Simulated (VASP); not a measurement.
# Al8HRu8 (a cell with a defect) in VASP: notebook

The runs below take Al8HRu8 (a cell with a defect) through single point, relaxation of the atoms, with PBEsol.

Program: VASP 6.6.1. These are calculated values, not measurements. Logs are shortened: lines on timing, memory, paths and dates and some standing lists are left out, and cuts for length are marked.

**1. The cell of the first run**

The cell holds a defect, 17 atoms: a = 5.953 Å, b = 5.953 Å, c = 5.953 Å, α = 90.00°, β = 90.00°, γ = 90.00°.

**2. Single point, PBEsol**

Input file INCAR:

```
PREC = Accurate
ENCUT = 520
EDIFF = 1E-7
ISMEAR = 0
SIGMA = 0.1
LREAL = Auto
LASPH = T
NELM = 60
ALGO = Normal
ISIF = 2
LWAVE = F
LCHARG = T
GGA = PS
LELF = T
LVHAR = T
NBANDS = 82
```

Input file KPOINTS:

```
Automatic mesh
0
Gamma
  4 4 4
  0.5 0.5 0.5
```

Input file POSCAR:

```
Al8HRu8
1.0
    0.0000000000      5.9526289091      0.0000000000
    0.0000000000      0.0000000000      5.9526289091
    5.9526289091      0.0000000000      0.0000000000
Al Ru H
8 8 1
Direct
    0.5024860521     -0.0028730163      0.5000002596
    0.5040705621      0.5032245493      0.4999997556
   -0.0022675695     -0.0032859431      0.5000000916
   -0.0033274374      0.5031272814      0.4999995877
    0.5073986714     -0.0051696486     -0.0000003360
    0.5010371124      0.4999478458      0.0000000000
   -0.0129095902     -0.0100953715     -0.0000001680
   -0.0010773391      0.5003243181      0.0000001680
    0.2505089806      0.2536040837      0.2623706305
    0.2500249928      0.7505986125      0.2489839401
    0.7503931571      0.2491460534      0.2493652843
    0.7492093104      0.7474154811      0.2512908200
    0.2505088126      0.2536045877      0.7376292168
    0.2500249928      0.7505982765      0.7510157391
    0.7503933251      0.2491462214      0.7506345630
    0.7492093104      0.7474153131      0.7487088592
    0.2348876473      0.1661324795     -0.0000003360
```

Potentials or basis: VASP PAW PBE potentials, release 64 (Al, Ru_pv, H).

On the command line:

```bash
$ cat potpaw_PBE.64/Al/POTCAR potpaw_PBE.64/Ru_pv/POTCAR potpaw_PBE.64/H/POTCAR > POTCAR
$ mpirun -np 1 vasp_std > vasp.out
```

OUTCAR:

```text
PREC = Accurate
   ENCUT = 520
   EDIFF = 1E-7
   ISMEAR = 0
   LREAL = Auto
   LASPH = T
   NELM = 60
   ISIF = 2
   GGA = PS

 ion  position               nearest neighbor table
   1  0.502  0.997  0.500-  16 2.56  12 2.56   9 2.57  13 2.57  14 2.58  10 2.58  15 2.58  11 2.58
                             2 2.94   3 2.95   5 2.98   5 2.98   3 3.00   2 3.01
   2  0.504  0.503  0.500-  12 2.54  16 2.54  13 2.55   9 2.55  11 2.58  15 2.58  14 2.59  10 2.59
                             4 2.93   1 2.94   6 2.98   6 2.98   1 3.01   4 3.02
   3  0.998  0.997  0.500-  16 2.57  12 2.57   9 2.57  13 2.57  14 2.58  10 2.58  15 2.58  11 2.58
                             4 2.94   1 2.95   7 2.98   7 2.98   1 3.00   4 3.01
   4  0.997  0.503  0.500-  12 2.54  16 2.54  13 2.55   9 2.55  11 2.58  15 2.58  10 2.58  14 2.58
                             2 2.93   3 2.94   8 2.98   8 2.98   3 3.01   2 3.02
   5  0.507  0.995  1.000-  17 1.92  16 2.55  12 2.55  15 2.57  11 2.57  14 2.58  10 2.58   9 2.67
                            13 2.67   7 2.86   6 2.95   1 2.98   1 2.98   6 3.01   7 3.10
   6  0.501  0.500  0.000-  12 2.57  16 2.57  11 2.58  15 2.58  14 2.58  10 2.58  13 2.61   9 2.61
                             5 2.95   8 2.96   2 2.98   2 2.98   8 2.99   5 3.01
   7  0.987  0.990  1.000-  17 1.81  12 2.52  16 2.52  15 2.56  11 2.56  10 2.58  14 2.58   9 2.71
                            13 2.71   5 2.86   8 2.92   3 2.98   3 2.98   8 3.04   5 3.10
   8  0.999  0.500  0.000-  12 2.57  16 2.57  11 2.57  15 2.57  10 2.58  14 2.58  13 2.62   9 2.62
                             7 2.92   6 2.96   4 2.98   4 2.98   6 2.99   7 3.04
   9  0.251  0.254  0.262-  17 1.65   2 2.55   4 2.55   1 2.57   3 2.57   6 2.61   8 2.62   5 2.67
                             7 2.71  13 2.83  10 2.96  11 2.98  11 2.98  10 3.00  13 3.12
  10  0.250  0.751  0.249-   3 2.58   1 2.58   8 2.58   6 2.58   5 2.58   7 2.58   4 2.58   2 2.59
                             9 2.96  14 2.96  12 2.97  12 2.98  14 2.99   9 3.00
  11  0.750  0.249  0.249-   7 2.56   5 2.57   8 2.57   6 2.58   3 2.58   1 2.58   4 2.58   2 2.58
                            12 2.97  15 2.97   9 2.98   9 2.98  15 2.98  12 2.99
  12  0.749  0.747  0.251-   7 2.52   2 2.54   4 2.54   5 2.55   1 2.56   3 2.57   6 2.57   8 2.57
                            16 2.96  11 2.97  10 2.97  10 2.98  11 2.99  16 2.99
  13  0.251  0.254  0.738-  17 1.65   2 2.55   4 2.55   1 2.57   3 2.57   6 2.61   8 2.62   5 2.67
                             7 2.71   9 2.83  14 2.96  15 2.98  15 2.98  14 3.00   9 3.12
  14  0.250  0.751  0.751-   3 2.58   1 2.58   8 2.58   6 2.58   5 2.58   7 2.58   4 2.58   2 2.59
                            13 2.96  10 2.96  16 2.97  16 2.98  10 2.99  13 3.00
  15  0.750  0.249  0.751-   7 2.56   5 2.57   8 2.57   6 2.58   3 2.58   1 2.58   4 2.58   2 2.58
                            16 2.97  11 2.97  13 2.98  13 2.98  11 2.98  16 2.99
  16  0.749  0.747  0.749-   7 2.52   2 2.54   4 2.54   5 2.55   1 2.56   3 2.57   6 2.57   8 2.57
                            12 2.96  15 2.97  14 2.97  14 2.98  15 2.99  12 2.99
  17  0.235  0.166  1.000-  13 1.65   9 1.65   7 1.81   5 1.92

  LATTYP: Found a simple cubic cell.
 ALAT       =     5.9526289091

  Lattice vectors:

 A1 = (   0.0000000000,   5.9526289091,   0.0000000000)
 A2 = (   0.0000000000,   0.0000000000,   5.9526289091)
 A3 = (   5.9526289091,   0.0000000000,   0.0000000000)

Analysis of symmetry for initial positions (statically):
[... 170 lines left out ...]
   LORBIT       =      0    0 simple, 1 ext, 2 COOP (PROOUT), +10 PAW based schemes
   GGA     = PS    functional components
   LHFCALC =     F    Hartree Fock is set to
   AEXX    =    0.0000 exact exchange contribution
   IVDW    =     0    specifies the selected vdW correction
   LEPSILON=     F    determine dielectric tensor
   LRPA    =     F    only Hartree local field effects (RPA)
 non-spin polarized calculation
 Gauss-broadening in eV      SIGMA  =   0.10
  energy-cutoff  :      520.00
  volume of cell :      210.92
 maximum number of plane-waves:      5722
 NGX is ok and might be reduce to    48
   NGX = 23   NGY = 23   NGZ = 23

 number of electron     136.9999978 magnetization

 Free energy of the ion-electron system (eV)
  ---------------------------------------------------
  ext. energy  EPLUGINS =         0.00000000
  ---------------------------------------------------
  free energy    TOTEN  =      -127.40708893 eV

  energy without entropy =     -127.35036075  energy(sigma->0) =     -127.37872484

 E-fermi :  11.0507     XC(G=0): -12.8056

 val. band max:       11.0176552105   @ k =  -0.1250   0.1250   0.3750
 cond. band min:      11.0755854058   @ k =   0.3750   0.1250   0.1250
 fundamental gap:      0.0579301953
 Fermi energy:        11.0507434932

 k-point     1 :       0.1250    0.1250    0.1250
  band No.  band energies     occupation
      1     -31.2907      2.00000
      2     -31.0624      2.00000
      3     -31.0075      2.00000
      4     -30.9986      2.00000
      5     -30.9784      2.00000
      6     -30.9710      2.00000
[... 1317 lines left out ...]
     79      15.9900      0.00000
     80      16.1590      0.00000
 [bands above 80 left out]

------------------------ aborting loop because EDIFF is reached ----------------------------------------

  FORCE on cell =-STRESS in cart. coord.  units (eV):
  Direction    XX          YY          ZZ          XY          YZ          ZX
  --------------------------------------------------------------------------------------
  -------------------------------------------------------------------------------------
  Total        4.8597205      3.9204362      3.5618536      0.0000000      0.4202581      0.0000000
  in kB       36.9143688     29.7795786     27.0557899      0.0000000      3.1922745      0.0000000
  external PRESSURE =      31.2499124 kB  Pullay stress =       0.0000000 kB

 VOLUME and BASIS-vectors are now :
 -----------------------------------------------------------------------------
  energy-cutoff  :      520.00
  volume of cell :      210.92
      direct lattice vectors                 reciprocal lattice vectors
     0.000000000  5.952628909  0.000000000     0.000000000  0.167993002  0.000000000
     0.000000000  0.000000000  5.952628909     0.000000000  0.000000000  0.167993002
     5.952628909  0.000000000  0.000000000     0.167993002  0.000000000  0.000000000

 POSITION                                       TOTAL-FORCE (eV/Angst)
 -----------------------------------------------------------------------------------
      2.97632      2.99111      5.93553         0.000000     -0.008834      0.008305
      2.97631      3.00055      2.99551         0.000000     -0.010543     -0.000345
      2.97631      5.93913      5.93307         0.000000     -0.005406      0.007154
      2.97631      5.93282      2.99493         0.000000     -0.015208      0.011731
      5.95263      3.02036      5.92186         0.000000      0.013832     -0.009111
      0.00000      2.98249      2.97600         0.000000     -0.011914      0.010821
[... 9 lines left out ...]
      4.45679      4.45977      4.44909        -0.002754     -0.006508      0.002833
      5.95263      1.39820      0.98893         0.000000      0.129442     -0.121144
 -----------------------------------------------------------------------------------
    total drift:                                0.005566      0.002375     -0.016104

  FREE ENERGIE OF THE ION-ELECTRON SYSTEM (eV)
  ---------------------------------------------------
  free  energy   TOTEN  =      -127.4070889334 eV

  energy  without entropy=     -127.3503607454  energy(sigma->0) =     -127.37872484
```

OSZICAR:

```text
N       E                     dE             d eps       ncg     rms          rms(c)
[... 11 lines left out ...]
DAV:  12    -0.127407465242E+03    0.13859E-02   -0.16120E-02  3078   0.574E-01    0.330E-01
DAV:  13    -0.127407122128E+03    0.34311E-03   -0.21786E-03  2852   0.222E-01    0.697E-02
DAV:  14    -0.127407094337E+03    0.27791E-04   -0.18764E-04  2838   0.596E-02    0.455E-02
DAV:  15    -0.127407091394E+03    0.29425E-05   -0.22828E-05  2886   0.193E-02    0.148E-02
DAV:  16    -0.127407089916E+03    0.14778E-05   -0.29954E-06  2716   0.663E-03    0.447E-03
DAV:  17    -0.127407089107E+03    0.80990E-06   -0.29975E-07  1926   0.229E-03    0.101E-03
DAV:  18    -0.127407088924E+03    0.18283E-06   -0.66272E-08  1580   0.975E-04    0.407E-04
DAV:  19    -0.127407088933E+03   -0.97170E-08   -0.98316E-09  1454   0.455E-04
   1 F= -.12740709E+03 E0= -.12737872E+03  d E =-.567282E-01
```

stdout:

```text
POSCAR found type information on POSCAR AlRuH
 POSCAR found :  3 types and      17 ions
 scaLAPACK will be used
 -----------------------------------------------------------------------------
|                                                                             |
|                                                                             |
|     You enforced a specific xc type in the INCAR file but a different       |
|     I HOPE YOU KNOW WHAT YOU ARE DOING!                                     |
|                                                                             |
 -----------------------------------------------------------------------------

 LDA part: xc-table for (Slater+PW92), standard interpolation
 POSCAR, INCAR and KPOINTS ok, starting setup
 FFT: planning ... GRIDC
 FFT: planning ... GRID_SOFT
 FFT: planning ... GRID
 WAVECAR not read
 entering main loop
```

Run time: 23 min. Hardware: 1 thread of Intel Xeon 8259CL, shared host; peak memory 0.4 GiB.

Results:

| Quantity | Value |
| --- | --- |
| Free energy | -127.4071 eV |
| Pressure | 3.1 GPa |
| Largest force | 0.177 eV/Å |
| Band gap on the k mesh | zero (an odd number of electrons rules out a gap without spin polarisation) |

Forces on the atoms (eV/Å):
```
Al   0.000 -0.009  0.008
Al   0.000 -0.011  0.000
Al   0.000 -0.005  0.007
Al   0.000 -0.015  0.012
Al   0.000  0.014 -0.009
Al   0.000 -0.012  0.011
Al   0.000 -0.006  0.017
Al   0.000 -0.001  0.003
Ru  -0.003 -0.018  0.019
Ru   0.003 -0.007  0.005
Ru   0.009 -0.011  0.010
Ru   0.003 -0.007  0.003
Ru   0.003 -0.018  0.019
Ru  -0.003 -0.007  0.005
Ru  -0.009 -0.011  0.010
Ru  -0.003 -0.007  0.003
H    0.000  0.129 -0.121
```

Stress tensor (GPa, compression positive):
```
3.69 0.00 0.00
0.00 2.98 0.32
0.00 0.32 2.71
```

Caveat: the PAW data sets were made with another functional, which shifts forces and pressure a little.

**3. Relaxation of the atoms, PBEsol (with an interstitial atom)**

Input file INCAR:

```
PREC = Accurate
ENCUT = 520
EDIFF = 1E-6
ISMEAR = 0
SIGMA = 0.1
LREAL = Auto
LASPH = True
NELM = 80
ALGO = Normal
ISIF = 2
LWAVE = False
LCHARG = False
GGA = PS
IBRION = 2
NSW = 80
EDIFFG = -0.02
KPAR = 4
```

KPOINTS is that of step 2.

Input file POSCAR:

```
Al8HRu8
1.0
    0.0000000000      5.9526289091      0.0000000000
    0.0000000000      0.0000000000      5.9526289091
    5.9526289091      0.0000000000      0.0000000000
Al Ru H
8 8 1
Direct
    0.5000000000      0.0000000000      0.5000000000
    0.5000000000      0.5000000000      0.5000000000
    0.0000000000      0.0000000000      0.5000000000
    0.0000000000      0.5000000000      0.5000000000
    0.5000000000      0.0000000000      0.0000000000
    0.5000000000      0.5000000000      0.0000000000
    0.0000000000      0.0000000000      0.0000000000
    0.0000000000      0.5000000000      0.0000000000
    0.2500000000      0.2500000000      0.2500000000
    0.2500000000      0.7500000000      0.2500000000
    0.7500000000      0.2500000000      0.2500000000
    0.7500000000      0.7500000000      0.2500000000
    0.2500000000      0.2500000000      0.7500000000
    0.2500000000      0.7500000000      0.7500000000
    0.7500000000      0.2500000000      0.7500000000
    0.7500000000      0.7500000000      0.7500000000
    0.1181812659      0.2489432978      0.0102409457
```

Potentials or basis: VASP PAW PBE potentials, release 64 (Al, Ru_pv, H).

On the command line:

```bash
$ cat potpaw_PBE.64/Al/POTCAR potpaw_PBE.64/Ru_pv/POTCAR potpaw_PBE.64/H/POTCAR > POTCAR
$ mpirun -np 4 vasp_std > vasp.out
```

Wall time 25 min (4 MPI ranks of Intel Xeon 6975P-C (Granite Rapids), shared host); peak memory 0.56 GiB.

It converged, with:

```yaml
Free_energy: -127.4220 eV
Energy_gained_by_relaxing: 19.8 meV/atom
Ionic_steps: 17
Pressure_after_relaxing: 3.0 GPa
Largest_force_after_relaxing: 0.019 eV/Å
Band_gap_on_the_k_mesh: zero (an odd number of electrons rules out a gap without spin polarisation)
```

Forces on the atoms (eV/Å):
```
Al  -0.003 -0.005  0.003
Al  -0.003 -0.004 -0.002
Al  -0.003  0.004 -0.004
Al  -0.002  0.004  0.005
Al   0.000  0.007  0.006
Al  -0.001  0.005 -0.005
Al  -0.001 -0.006  0.006
Al  -0.001 -0.004 -0.009
Ru  -0.005  0.007  0.000
Ru   0.005 -0.007 -0.001
Ru   0.004 -0.012  0.000
Ru   0.013  0.003 -0.001
Ru   0.004  0.001  0.000
Ru  -0.011  0.000 -0.001
Ru  -0.008 -0.002  0.001
Ru  -0.003 -0.002  0.000
H    0.015  0.012  0.001
```

Stress tensor (GPa, compression positive):
```
 3.10 -0.02  0.00
-0.02  2.66  0.00
 0.00  0.00  3.27
```

Step by step:
| step | energy change (eV) | largest force (eV/Å) | pressure (GPa) |
| --- | --- | --- | --- |
| 1 | 0.0000 | 2.1267 | 3.19 |
| 2 | -0.2844 | 0.5211 | 2.91 |
| 3 | -0.2845 | 0.5296 | 2.92 |
| 4 | -0.3184 | 0.2326 | 2.95 |
| 5 | -0.3188 | 0.1999 | 2.95 |
| 6 | -0.3260 | 0.1712 | 2.96 |
| 7 | -0.3303 | 0.1257 | 2.98 |
| 8 | -0.3326 | 0.0656 | 3.01 |
| 9 | -0.3326 | 0.0597 | 3.01 |
| 10 | -0.3340 | 0.0528 | 3.01 |
| 11 | -0.3352 | 0.0705 | 3.00 |
| 12 | -0.3353 | 0.0569 | 3.00 |
| 13 | -0.3362 | 0.0334 | 3.00 |
| 14 | -0.3363 | 0.0479 | 3.00 |
| 15 | -0.3366 | 0.0351 | 3.00 |
| 16 | -0.3366 | 0.0356 | 3.00 |
| 17 | -0.3369 | 0.0188 | 3.01 |

Final structure:
```xyz
17
Lattice="0.0000 5.9526 0.0000 0.0000 0.0000 5.9526 5.9526 0.0000 0.0000" Properties=species:S:1:pos:R:3 pbc="T T T"
Al    2.9800    2.9873    5.9438
Al    2.9799    2.9872    2.9841
Al    2.9804    5.9325    5.9443
Al    2.9804    5.9325    2.9838
Al    0.0038    2.9720    5.9443
Al    0.0038    2.9722    2.9838
Al    0.0039    5.8996    5.8670
Al    0.0039    5.8993    3.0616
Ru    1.5465    1.4988    1.4878
Ru    1.4944    1.4825    4.4641
Ru    1.4817    4.4660    1.4877
Ru    1.5066    4.4394    4.4642
Ru    4.4120    1.5003    1.4878
Ru    4.4662    1.4820    4.4641
Ru    4.4786    4.4652    1.4877
Ru    4.4531    4.4397    4.4641
H     0.0014    0.8733    1.4880
```

Levels at points of the mesh, in eV from the Fermi level:
```
           k point  band 65  band 66  band 67  band 68  band 69  band 70  band 71  band 72
(0.12, 0.12, 0.12)    -0.13    -0.10     0.11     0.14     0.18     0.83     0.99     1.49
```

Caveat: the cell differs from its parent crystal (with an interstitial atom); the PAW data sets were made with another functional, which shifts forces and pressure a little.

The gap in the log of VASP goes by the Fermi energy; the results here count the filled bands.